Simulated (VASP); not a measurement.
# YbB2 in VASP: a series of runs, part 2 of 2

VASP 6.6.1. The steps go on from the part before.

## (3) Single point, PBE (12.74 Å³/atom)

This run uses another cell than the first one, of 12.74 Å³/atom.

The input, INCAR:

```
PREC = Accurate
ENCUT = 520
EDIFF = 1E-7
ISMEAR = 0
SIGMA = 0.05
LREAL = False
LASPH = True
NELM = 100
ALGO = Normal
ISIF = 2
LWAVE = False
LCHARG = False
GGA = PE
NBANDS = 22
```

The input, KPOINTS:

```
Automatic mesh
0
Gamma
  12 12 10
```

The input, POSCAR:

```
YbB2
1.0
    3.3238792417      0.0000000000      0.0000000000
   -1.6619396209      2.8785638624      0.0000000000
    0.0000000000      0.0000000000      3.9938983293
Yb B
1 2
Direct
    0.0000000000      0.0000000000      0.0000000000
    0.3333333333      0.6666666667      0.5000000000
    0.6666666667      0.3333333333      0.5000000000
```

Potentials or basis: VASP PAW PBE potentials, release 64 (Yb, B).

Command:

```sh
$ cat potpaw_PBE.64/Yb/POTCAR potpaw_PBE.64/B/POTCAR > POTCAR
$ mpirun -np 1 vasp_std > vasp.out
```

OUTCAR:

```text
PREC = Accurate
   ENCUT = 520
   EDIFF = 1E-7
   ISMEAR = 0
   LREAL = False
   LASPH = True
   NELM = 100
   ISIF = 2
   GGA = PE

 ion  position               nearest neighbor table
   1  0.000  0.000  0.000-   2 2.77   3 2.77   2 2.77   3 2.77   3 2.77   3 2.77   2 2.77   2 2.77
                             3 2.77   3 2.77   2 2.77   2 2.77
   2  0.333  0.667  0.500-   3 1.92   3 1.92   3 1.92   1 2.77   1 2.77   1 2.77   1 2.77   1 2.77
                             1 2.77
   3  0.667  0.333  0.500-   2 1.92   2 1.92   2 1.92   1 2.77   1 2.77   1 2.77   1 2.77   1 2.77
                             1 2.77

  LATTYP: Found a hexagonal cell.
 ALAT       =     3.3238792417
 C/A-ratio  =     1.2015774458

  Lattice vectors:

 A1 = (   3.3238792417,   0.0000000000,   0.0000000000)
 A2 = (  -1.6619396209,   2.8785638624,   0.0000000000)
 A3 = (   0.0000000000,   0.0000000000,   3.9938983293)

Analysis of symmetry for initial positions (statically):
=====================================================================
 Subroutine PRICEL returns:
 Original cell was already a primitive cell.

 Routine SETGRP: Setting up the symmetry group for a
 hexagonal supercell.

 Subroutine GETGRP returns: Found 24 space group operations
 (whereof 24 operations were pure point group operations)
 out of a pool of 24 trial point group operations.

The static configuration has the point symmetry D_6h.

Analysis of symmetry for dynamics (positions and initial velocities):
=====================================================================
 Subroutine PRICEL returns:
 Original cell was already a primitive cell.

 Routine SETGRP: Setting up the symmetry group for a
 hexagonal supercell.

 Subroutine GETGRP returns: Found 24 space group operations
 (whereof 24 operations were pure point group operations)
 out of a pool of 24 trial point group operations.

The dynamic configuration has the point symmetry D_6h.

 Subroutine INISYM returns: Found 24 space group operations
 (whereof 24 operations are pure point group operations),
 and found     1 'primitive' translations

[... 117 lines left out ...]
  volume/ion in A,a.u.               =      12.74        85.96
  Fermi-wavevector in a.u.,A,eV,Ry     =   1.510228  2.853917 31.032017  2.280789
  Thomas-Fermi vector in A             =   2.620446
   LORBIT       =      0    0 simple, 1 ext, 2 COOP (PROOUT), +10 PAW based schemes
   GGA     = PE    functional components
   LHFCALC =     F    Hartree Fock is set to
   AEXX    =    0.0000 exact exchange contribution
   IVDW    =     0    specifies the selected vdW correction
   LEPSILON=     F    determine dielectric tensor
   LRPA    =     F    only Hartree local field effects (RPA)
 non-spin polarized calculation
 Gauss-broadening in eV      SIGMA  =   0.05
  energy-cutoff  :      520.00
  volume of cell :       38.21
 maximum number of plane-waves:      1044
 NGX is ok and might be reduce to    28
   NGX = 13   NGY = 13   NGZ = 15

 number of electron      30.0000009 magnetization

 Free energy of the ion-electron system (eV)
  ---------------------------------------------------
  ext. energy  EPLUGINS =         0.00000000
  ---------------------------------------------------
  free energy    TOTEN  =       -18.00752075 eV

  energy without entropy =      -18.00271916  energy(sigma->0) =      -18.00511995

 E-fermi :   3.4894     XC(G=0): -11.7256

 val. band max:        3.4875688012   @ k =   0.4167  -0.0000   0.1000
 cond. band min:       3.4921453170   @ k =   0.0000   0.0000   0.0000
 fundamental gap:      0.0045765158
 Fermi energy:         3.4893869956

 k-point     1 :       0.0000    0.0000    0.0000
  band No.  band energies     occupation
      1     -47.4906      2.00000
      2     -19.6710      2.00000
      3     -19.4288      2.00000
      4     -19.4288      2.00000
      5      -7.1525      2.00000
      6       1.8329      2.00000
[... 589 lines left out ...]
     21      11.0194      0.00000
     22      12.9206      0.00000

 [... further k-points ...]

------------------------ aborting loop because EDIFF is reached ----------------------------------------

  FORCE on cell =-STRESS in cart. coord.  units (eV):
  Direction    XX          YY          ZZ          XY          YZ          ZX
  --------------------------------------------------------------------------------------
  -------------------------------------------------------------------------------------
  Total       -2.7241990     -2.7241990     -2.7285437      0.0000000      0.0000000     -0.0000000
  in kB     -114.2171471   -114.2171471   -114.3993044      0.0000000      0.0000000     -0.0000000
  external PRESSURE =    -114.2778662 kB  Pullay stress =       0.0000000 kB

 VOLUME and BASIS-vectors are now :
 -----------------------------------------------------------------------------
  energy-cutoff  :      520.00
  volume of cell :       38.21
      direct lattice vectors                 reciprocal lattice vectors
     3.323879242  0.000000000  0.000000000     0.300853288  0.173697727  0.000000000
    -1.661939621  2.878563862  0.000000000     0.000000000  0.347395454  0.000000000
     0.000000000  0.000000000  3.993898329     0.000000000  0.000000000  0.250381937

 POSITION                                       TOTAL-FORCE (eV/Angst)
 -----------------------------------------------------------------------------------
      0.00000      0.00000      0.00000         0.000000      0.000000      0.000000
     -0.00000      1.91904      1.99695         0.000000      0.000000      0.000000
      1.66194      0.95952      1.99695        -0.000000      0.000000      0.000000
 -----------------------------------------------------------------------------------
    total drift:                               -0.000000      0.000000      0.000000

  FREE ENERGIE OF THE ION-ELECTRON SYSTEM (eV)
  ---------------------------------------------------
  free  energy   TOTEN  =       -18.0075207503 eV

  energy  without entropy=      -18.0027191554  energy(sigma->0) =      -18.00511995
```

stdout:

```text
POSCAR found type information on POSCAR YbB
 POSCAR found :  2 types and       3 ions
 scaLAPACK will be used
 LDA part: xc-table for (Slater+PW92), standard interpolation
 POSCAR, INCAR and KPOINTS ok, starting setup
 FFT: planning ... GRIDC
 FFT: planning ... GRID_SOFT
 FFT: planning ... GRID
 WAVECAR not read
 entering main loop
```

Wall time 3.1 min (1 thread of AMD EPYC 9R45 (Zen 5), shared host); peak memory 0.22 GiB.

What came out:

```
Free energy            : -18.0075 eV
Pressure               : -11.4 GPa
Band gap on the k mesh : zero (bands 15 and 16 overlap by 1.12 eV)
```

Caveat: the cell stands under tension; spin-orbit coupling is left out, which moves the levels of the heavy elements.

## (4) Single point, PBE (atom 3 (B) moved 0.05 Å along z)

The input, INCAR:

```
SYSTEM = YbB2
ALGO     = Normal         ! electronic algorithm
EDIFF    = 1E-7           ! SCF threshold, eV
ENCUT    = 520            ! plane-wave cutoff, eV
GGA      = PE             ! functional
ISIF     = 2              ! what is computed and relaxed
ISMEAR   = 0              ! smearing method
LASPH    = .True.         ! aspherical terms in the spheres
LCHARG   = .True.         ! write CHGCAR
LELF     = .True.         ! ELF
LREAL    = .False.        ! projectors in reciprocal space
LVHAR    = .True.       
LWAVE    = .False.        ! write WAVECAR
NBANDS   = 22             ! bands
NELM     = 100            ! most SCF steps
PREC     = Accurate       ! precision mode
SIGMA    = 0.05           ! smearing width, eV
```

The input, KPOINTS:

```
k-points
0
Gamma
  12 12 10
  0 0 0
```

The input, POSCAR:

```
YbB2
1.0
    3.2294254605      0.0000000000      0.0000000000
   -1.6147127302      2.7967644884      0.0000000000
    0.0000000000      0.0000000000      3.8463098280
Yb B
1 2
Direct
    0.0000000000      0.0000000000      0.0000000000
    0.3333333333      0.6666666667      0.5000000000
    0.6666666667      0.3333333333      0.5129994728
```

Command:

```sh
$ cat potpaw_PBE.64/Yb/POTCAR potpaw_PBE.64/B/POTCAR > POTCAR
$ mpirun -np 1 vasp_std > vasp.out
```

Wall time 3.9 min (1 thread of AMD EPYC 9R45 (Zen 5), shared host); peak memory 0.24 GiB.

The run converged. Its results:

```
Free energy            : -18.1248 eV
Pressure               : 0.6 GPa
Largest force          : 0.433 eV/Å
Band gap on the k mesh : zero (bands 15 and 16 overlap by 1.27 eV)
```

Forces on the atoms (eV/Å):
```
Yb   0.000  0.000  0.207
B    0.000  0.000  0.226
B    0.000  0.000 -0.433
```

Levels at points of the mesh, in eV from the Fermi level:
```csv
k point,band 12,band 13,band 14,band 15,band 16,band 17,band 18,band 19
"(0.00, 0.00, 0.00)",-0.36,-0.32,-0.32,-0.32,0.06,6.47,6.47,6.49
"(0.50, 0.00, 0.00)",-0.35,-0.32,-0.25,0.06,0.11,3.57,5.85,6.82
"(0.00, 0.00, 0.50)",-0.29,-0.29,1.00,1.00,3.65,3.65,3.94,4.13
"(0.50, 0.00, 0.50)",-0.42,-0.36,-0.30,-0.26,-0.08,5.51,6.27,8.43
```

Caveat: the cell differs from its parent crystal (atom 3 (B) moved 0.05 Å along z); spin-orbit coupling is left out, which moves the levels of the heavy elements. Spin polarisation is off, so any magnetic state and its effect on volume and gap are missing.

## (5) Summary

| cell | gap on the mesh (eV) | pressure (GPa) |
| --- | --- | --- |
| a = 3.296, b = 3.296, c = 3.950 Å, angles 90.0, 90.0, 120.0°, 3 atoms, atomic positions A | none | -8.4 |
| a = 3.324, b = 3.324, c = 3.994 Å, angles 90.0, 90.0, 120.0°, 3 atoms, atomic positions A | none | -11.4 |
| a = 3.229, b = 3.229, c = 3.846 Å, angles 90.0, 90.0, 120.0°, 3 atoms, atomic positions B | none | 0.6 |

Alike in all rows: task single point; level PBE; potentials or basis VASP PAW PBE potentials, release 64 (Yb, B); no spin polarisation; k mesh 12 × 12 × 10; cutoff (eV) 520; smearing gaussian 0.05 eV.

Caveats: spin-orbit coupling is left out, which moves the levels of the heavy elements; the cell stands under tension (at least some runs).

Absolute energies hang on the potentials; compare differences alone.
